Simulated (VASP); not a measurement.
# AlB2Ru3 (P4/mmm) in VASP: relaxation of cell and atoms with PBE

Aim: the relaxation of cell and atoms of AlB2Ru3 with PBE.

Everything below comes from runs of VASP 6.6.1. Logs are shortened: lines on timing, memory, paths and dates and some standing lists are left out, and cuts for length are marked.

### Step 1. The cell of the first run

It takes space group P4/mmm (No. 123, tetragonal). Conventional cell: a = 3.833 Å, b = 3.833 Å, c = 7.181 Å, α = 90.00°, β = 90.00°, γ = 90.00°. Within 3.9 Å of Al (site symmetry 4/mmm) lie 8 Ru at 2.93 Å and 4 Al at 3.83 Å. B (site symmetry mmm) has 2 Ru at 1.92 Å within 2.5 Å. Ru (site symmetry 4/mmm) has 4 B at 1.92 Å and 2 Ru at 2.48 Å within 2.5 Å. Within 3.0 Å of Ru (site symmetry 4mm) lie 2 Ru at 2.22 to 2.48 Å and 4 Al at 2.93 Å.

The cell was generated, and may not be a known phase.

### Step 2. Relaxation of cell and atoms, PBE

The input, INCAR:

```
ALGO = Fast
EDIFF = 1E-6
EDIFFG = -0.01
ENCUT = 600
GGA = PE
IBRION = 2
ISIF = 3
ISMEAR = 0
LASPH = True
LCHARG = False
LREAL = False
LWAVE = False
NELM = 100
NSW = 100
PREC = Accurate
SIGMA = 0.1
```

The input, KPOINTS:

```
k-points
0
Gamma
  10 10 6
```

The input, POSCAR:

```
AlB2Ru3
1.0
    3.8332263781      0.0000000000      0.0000000000
    0.0000000000      3.8332263781      0.0000000000
    0.0000000000      0.0000000000      7.1811454683
Al B Ru
1 2 3
Direct
    0.5000000000      0.5000000000      0.0000000000
    0.5000000000      0.0000000000      0.5000000000
    0.0000000000      0.5000000000      0.5000000000
    0.0000000000      0.0000000000      0.5000000000
    0.0000000000      0.0000000000      0.8457348657
    0.0000000000      0.0000000000      0.1542651343
```

Potentials or basis: VASP PAW PBE potentials, release 64 (Al, B, Ru_pv).

The run is started by

```sh
> cat potpaw_PBE.64/Al/POTCAR potpaw_PBE.64/B/POTCAR potpaw_PBE.64/Ru_pv/POTCAR > POTCAR
> mpirun -np 1 vasp_std > vasp.out
```

OUTCAR:

```text
EDIFF = 1E-6
   EDIFFG = -0.01
   ENCUT = 600
   GGA = PE
   IBRION = 2
   ISIF = 3
   ISMEAR = 0
   LASPH = True
   LREAL = False
   NELM = 100
   NSW = 100
   PREC = Accurate

 ion  position               nearest neighbor table
   1  0.500  0.500  0.000-   5 2.93   6 2.93   5 2.93   6 2.93   5 2.93   6 2.93   5 2.93   6 2.93

   2  0.500  0.000  0.500-   4 1.92   4 1.92
   3  0.000  0.500  0.500-   4 1.92   4 1.92
   4  0.000  0.000  0.500-   2 1.92   3 1.92   3 1.92   2 1.92   5 2.48   6 2.48
   5  0.000  0.000  0.846-   6 2.22   4 2.48   1 2.93   1 2.93   1 2.93   1 2.93
   6  0.000  0.000  0.154-   5 2.22   4 2.48   1 2.93   1 2.93   1 2.93   1 2.93

  LATTYP: Found a simple tetragonal cell.
 ALAT       =     3.8332263781
 C/A-ratio  =     1.8733945663

  Lattice vectors:

 A1 = (   3.8332263781,   0.0000000000,   0.0000000000)
 A2 = (   0.0000000000,   3.8332263781,   0.0000000000)
 A3 = (   0.0000000000,   0.0000000000,   7.1811454683)

Analysis of symmetry for initial positions (statically):
=====================================================================
 Subroutine PRICEL returns:
 Original cell was already a primitive cell.

 Routine SETGRP: Setting up the symmetry group for a
 simple tetragonal supercell.

 Subroutine GETGRP returns: Found 16 space group operations
 (whereof 16 operations were pure point group operations)
 out of a pool of 16 trial point group operations.

The static configuration has the point symmetry D_4h.

Analysis of symmetry for dynamics (positions and initial velocities):
=====================================================================
 Subroutine PRICEL returns:
 Original cell was already a primitive cell.

 Routine SETGRP: Setting up the symmetry group for a
 simple tetragonal supercell.

 Subroutine GETGRP returns: Found 16 space group operations
 (whereof 16 operations were pure point group operations)
 out of a pool of 16 trial point group operations.

The dynamic configuration has the point symmetry D_4h.

 Subroutine INISYM returns: Found 16 space group operations
 (whereof 16 operations are pure point group operations),
 and found     1 'primitive' translations

----------------------------------------------------------------------------------------

                                     Primitive cell

  volume of cell :     105.5171

  direct lattice vectors                    reciprocal lattice vectors
     3.833226378  0.000000000  0.000000000     0.260876844  0.000000000  0.000000000
[... 104 lines left out ...]
   PSTRESS=    0.0 pullay stress
   NELECT =      51.0000    total number of electrons
   NUPDOWN=      -1.0000    fix difference up-down
   EMIN   =  10.00;   EMAX   =-10.00  energy-range for DOS
   EFERMI =   0.00;   METHOD = LEGACY
   ISMEAR =     0;   SIGMA  =   0.10  broadening in eV -4-tet -1-fermi 0-gaus
   EFERMI_NEDOS =   21; number of points for ismear=-14 and -15
   IALGO  =     68    algorithm
   IMIX   =      4    mixing-type and parameters
     AMIX     =   0.40;   BMIX     =  1.00
     AMIX_MAG =   1.60;   BMIX_MAG =  1.00
  volume/ion in A,a.u.               =      17.59       118.68
  Fermi-wavevector in a.u.,A,eV,Ry     =   1.284766  2.427856 22.458095  1.650623
  Thomas-Fermi vector in A             =   2.416940
   LORBIT       =      0    0 simple, 1 ext, 2 COOP (PROOUT), +10 PAW based schemes
   GGA     = PE    functional components
   LHFCALC =     F    Hartree Fock is set to
   AEXX    =    0.0000 exact exchange contribution
   IVDW    =     0    specifies the selected vdW correction
   LEPSILON=     F    determine dielectric tensor
   LRPA    =     F    only Hartree local field effects (RPA)
 conjugate gradient relaxation of ions
 non-spin polarized calculation
 RMM-DIIS sequential band-by-band and
 Gauss-broadening in eV      SIGMA  =   0.10
  energy-cutoff  :      600.00
  volume of cell :      105.52
 maximum number of plane-waves:      3568
 NGX is ok and might be reduce to    32

--------------------------------------- Ionic step        1  -------------------------------------------

 number of electron      51.0000010 magnetization

 Free energy of the ion-electron system (eV)
  ---------------------------------------------------
  ext. energy  EPLUGINS =         0.00000000
  ---------------------------------------------------
  free energy    TOTEN  =       -36.94674362 eV

  energy without entropy =      -36.92183472  energy(sigma->0) =      -36.93428917

------------------------ aborting loop because EDIFF is reached ----------------------------------------

  FORCE on cell =-STRESS in cart. coord.  units (eV):
  Direction    XX          YY          ZZ          XY          YZ          ZX
  --------------------------------------------------------------------------------------
  -------------------------------------------------------------------------------------
  Total        0.2166562      0.2166562      0.3864257      0.0000000     -0.0000000     -0.0000000
  in kB        3.2897212      3.2897212      5.8675107      0.0000000     -0.0000000     -0.0000000
  external PRESSURE =       4.1489843 kB  Pullay stress =       0.0000000 kB
[... 107 lines left out ...]
--------------------------------------- Ionic step        4  -------------------------------------------

 number of electron      51.0000010 magnetization

 Free energy of the ion-electron system (eV)
  ---------------------------------------------------
  ext. energy  EPLUGINS =         0.00000000
  ---------------------------------------------------
  free energy    TOTEN  =       -36.94749753 eV

  energy without entropy =      -36.92230994  energy(sigma->0) =      -36.93490374

 E-fermi :   5.5252     XC(G=0): -10.5043

 val. band max:        5.5230675324   @ k =   0.5000   0.4000   0.0000
 cond. band min:       5.5284037811   @ k =   0.5000   0.4000   0.1667
 fundamental gap:      0.0053362487
 Fermi energy:         5.5251929440

 k-point     1 :       0.0000    0.0000    0.0000
  band No.  band energies     occupation
      1     -38.3100      2.00000
      2     -37.3918      2.00000
      3     -37.3772      2.00000
      4     -37.3772      2.00000
      5     -36.8016      2.00000
      6     -36.8016      2.00000
[... 781 lines left out ...]
     29       6.8398      0.00000
     30       7.4548      0.00000

 [... further k-points ...]

------------------------ aborting loop because EDIFF is reached ----------------------------------------

  FORCE on cell =-STRESS in cart. coord.  units (eV):
  Direction    XX          YY          ZZ          XY          YZ          ZX
  --------------------------------------------------------------------------------------
  -------------------------------------------------------------------------------------
  Total        0.0172877      0.0172877     -0.0559141      0.0000000      0.0000000      0.0000000
  in kB        0.2617713      0.2617713     -0.8466557      0.0000000      0.0000000      0.0000000
  external PRESSURE =      -0.1077044 kB  Pullay stress =       0.0000000 kB
[... 21 lines left out ...]
  FREE ENERGIE OF THE ION-ELECTRON SYSTEM (eV)
  ---------------------------------------------------
  free  energy   TOTEN  =       -36.9474975264 eV

  energy  without entropy=      -36.9223099446  energy(sigma->0) =      -36.93490374

 reached required accuracy - stopping structural energy minimisation
```

OSZICAR:

```text
N       E                     dE             d eps       ncg     rms          rms(c)
DAV:   1     0.506125994708E+03    0.50613E+03   -0.31204E+04  5448   0.182E+03
DAV:   2    -0.163960219856E+02   -0.52252E+03   -0.51041E+03  5472   0.477E+02
DAV:   3    -0.391756001883E+02   -0.22780E+02   -0.22010E+02  6644   0.862E+01
DAV:   4    -0.398374606087E+02   -0.66186E+00   -0.64858E+00  6194   0.125E+01
[... 43 lines left out ...]
DAV:   1    -0.369475047168E+02   -0.65794E-05   -0.23360E-04  5892   0.172E-01    0.251E-02
RMM:   2    -0.369475025489E+02    0.21679E-05   -0.69724E-05  5085   0.524E-02    0.156E-02
RMM:   3    -0.369474992569E+02    0.32920E-05   -0.14521E-05  4488   0.224E-02    0.994E-03
RMM:   4    -0.369474978951E+02    0.13618E-05   -0.23978E-06  3065   0.100E-02    0.341E-03
RMM:   5    -0.369474975264E+02    0.36869E-06   -0.12845E-06  2714   0.538E-03
   4 F= -.36947498E+02 E0= -.36934904E+02  d E =-.753910E-03
```

CONTCAR:

```text
AlB2Ru3
   1.00000000000000
     3.8360333123308767    0.0000000000000000   -0.0000000000000000
     0.0000000000000000    3.8360333123308767   -0.0000000000000000
    -0.0000000000000000   -0.0000000000000000    7.1905244630742402
  Al              B               Ru
     1     2     3
Direct
     0.5000000000000000    0.5000000000000000    0.0000000000000000
     0.5000000000000000    0.0000000000000000    0.5000000000000000
     0.0000000000000000    0.5000000000000000    0.5000000000000000
     0.0000000000000000    0.0000000000000000    0.5000000000000000
     0.0000000000000000    0.0000000000000000    0.8453431943580074
     0.0000000000000000    0.0000000000000000    0.1546568056419926

  0.00000000E+00  0.00000000E+00  0.00000000E+00
  0.00000000E+00  0.00000000E+00  0.00000000E+00
  0.00000000E+00  0.00000000E+00  0.00000000E+00
  0.00000000E+00  0.00000000E+00  0.00000000E+00
  0.00000000E+00  0.00000000E+00  0.00000000E+00
  0.00000000E+00  0.00000000E+00  0.00000000E+00
```

Wall time 7.5 min (1 thread of AMD EPYC 9R45 (Zen 5), shared host); peak memory 0.42 GiB.

What came out:

```yaml
Free_energy: -36.9475 eV
Relaxed_volume: 17.63 Å³/atom
Relaxed_cell: a = 3.836 Å, b = 3.836 Å, c = 7.191 Å, α = 90.00°, β = 90.00°, γ = 90.00°
Space_group_after_relaxing_to_0.1_Å: P4/mmm (No. 123)
Energy_gained_by_relaxing: 0.1 meV/atom
Ionic_steps: 4
Pressure_after_relaxing: 0.0 GPa
Largest_force_after_relaxing: 0.007 eV/Å
Band_gap_on_the_k_mesh: zero (an odd number of electrons rules out a gap without spin polarisation)
```

Forces in eV/Å, atoms in the order of the input:
```
Al   0.000  0.000  0.000
B    0.000  0.000  0.000
B    0.000  0.000  0.000
Ru   0.000  0.000  0.000
Ru   0.000  0.000 -0.007
Ru   0.000  0.000  0.007
```

The path:
| step | energy change (eV) | largest force (eV/Å) | pressure (GPa) | volume (Å³) |
| --- | --- | --- | --- | --- |
| 1 | 0.0000 | 0.1381 | 0.41 | 105.52 |
| 2 | 0.0008 | 0.1632 | -0.59 | 106.21 |
| 3 | -0.0008 | 0.0128 | 0.00 | 105.80 |
| 4 | -0.0008 | 0.0072 | -0.01 | 105.81 |

Final structure:
```
Al B Ru
1.0
     3.83603    0.00000    0.00000
     0.00000    3.83603    0.00000
     0.00000    0.00000    7.19052
Al B Ru
1 2 3
Direct
  0.50000 0.50000 0.00000
  0.50000 0.00000 0.50000
  0.00000 0.50000 0.50000
  0.00000 0.00000 0.50000
  0.00000 0.00000 0.84534
  0.00000 0.00000 0.15466
```

Levels at points of the mesh, in eV from the Fermi level:
```tsv
k point	band 22	band 23	band 24	band 25	band 26	band 27	band 28	band 29
(0.00, 0.00, 0.00)	-1.16	-0.90	-0.53	-0.31	-0.10	-0.10	1.16	1.16
(0.50, 0.00, 0.00)	-1.54	-0.72	-0.47	-0.23	0.16	0.46	0.90	1.17
(0.50, 0.50, 0.00)	-0.54	-0.03	0.09	0.33	0.75	0.75	0.97	0.97
(0.00, 0.00, 0.50)	-1.34	-1.24	-0.98	-0.88	-0.88	-0.26	0.99	0.99
(0.50, 0.00, 0.50)	-1.05	-0.77	-0.65	-0.38	-0.26	0.12	0.48	0.70
(0.50, 0.50, 0.50)	-1.59	-0.56	0.11	0.31	0.31	0.89	1.09	1.09
```
